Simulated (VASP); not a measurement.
Wanted: the native input for a VASP 6.6.1 run.

* Task: single point
* Functional: PBEsol
* Potentials or basis: VASP PAW PBE potentials, release 64 (In_d, P)
* Cutoff: 400 eV
* k mesh: 6 × 4 × 6
* Occupations: fermi-dirac, width 0.05 eV
* Spin: no spin polarisation
* Dipole correction: no
* Further INCAR settings: ALGO = Normal; EDIFF = 1e-06; NBANDS = 26

The structure of InP lies in POSCAR:

```
InP
1.0
    2.9122460000     -2.9122460000      0.0000000000
    0.0000000000      0.0000000000      5.8244920000
   -2.9590740000     -2.9590740000      0.0000000000
In P
2 2
Direct
    0.0000000000      0.0000000000      0.0000000000
    0.5000000000      0.5000000000      0.5000000000
    0.0000000000      0.2500000000      0.5000000000
    0.5000000000      0.7500000000      0.0000000000
```

The input as run:

INCAR

```
SYSTEM = InP
  PREC = Accurate
  ENCUT = 400
  EDIFF = 1E-6
  ISMEAR = -1
  SIGMA = 0.05
  LREAL = .FALSE.
  LASPH = .TRUE.
  NELM = 120
  ALGO = Normal
  ISIF = 2
  LWAVE = .FALSE.
  LCHARG = .FALSE.
  GGA = PS
  NBANDS = 26
  GGA_COMPAT = .FALSE.
```

KPOINTS

```
Automatic mesh
0
G
  6 4 6
  0 0 0
```

Potentials or basis: VASP PAW PBE potentials, release 64 (In_d, P).

Command:

```bash
$ cat potpaw_PBE.64/In_d/POTCAR potpaw_PBE.64/P/POTCAR > POTCAR
$ mpirun -np 1 vasp_std > vasp.out
```

Results of the run:

The pressure is 0.8 GPa. The largest force is 0.133 eV/Å and the band gap on the k mesh is 0.60 eV.

Caveat: semilocal functionals underestimate gaps, and a narrow one can read as zero; the PAW data sets were made with another functional, which shifts forces and pressure a little; spin-orbit coupling is left out, which moves the levels of the heavy elements.

Run time: 67 s on 1 thread of Intel Xeon 8481C, with other jobs on the host, peak memory 0.22 GiB.
